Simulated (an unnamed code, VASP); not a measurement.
Two plane-wave programs on P

```
P
1.0
     3.97107    2.29270    3.02023
    -3.97107    2.29270    3.02023
     0.00000   -4.58540    3.02023
P
9
Direct
  0.73044 0.80672 0.38400
  0.38400 0.73044 0.80672
  0.80672 0.38400 0.73044
  0.61600 0.19328 0.26956
  0.19328 0.26956 0.61600
  0.26956 0.61600 0.19328
  0.12913 0.87087 0.50000
  0.50000 0.12913 0.87087
  0.87087 0.50000 0.12913
```

Alike in both runs: functional PBE; k mesh 3 × 3 × 3; occupations gaussian, width 0.1 eV; no spin polarisation.

The unnamed code relaxed the structure, and its values are those at the end. VASP's run is a single point on that final structure, the one shown.

```csv
,VASP,unnamed code
version,VASP 6.6.1,unnamed code
potentials or method,"VASP PAW PBE potentials, release 64 (P)","scalar-relativistic, plane waves, PAW"
plane-wave cutoff (eV),520,420
valence electrons in the cell,45,45
```

|  | VASP | unnamed code | unnamed code less VASP |
| --- | --- | --- | --- |
| gap on the k mesh at the Fermi level (eV) | none | none | - |
| pressure (GPa) | -0.2 | 0.0 | +0.24 |
| rms of the force components (eV/Å) | 0.023 | 0.010 | -0.0134 |

A gap of «none» marks a metal or a gap that the smearing closes.

The k mesh is coarse, so the values compare programs but aren't converged.

Run times:

- unnamed code: 29 s of wall time on 1 thread of an Arm Neoverse V2, started by `dft run input.yaml --threads 1 --pin off --max-ram 2560MiB --backend cpu --events-out ev --progress --plain --runs-dir out`.

Each run was timed once on a host shared with other jobs, which can slow it. The unnamed code's time covers its whole relaxation, of 10 steps. The unnamed code was a development build.
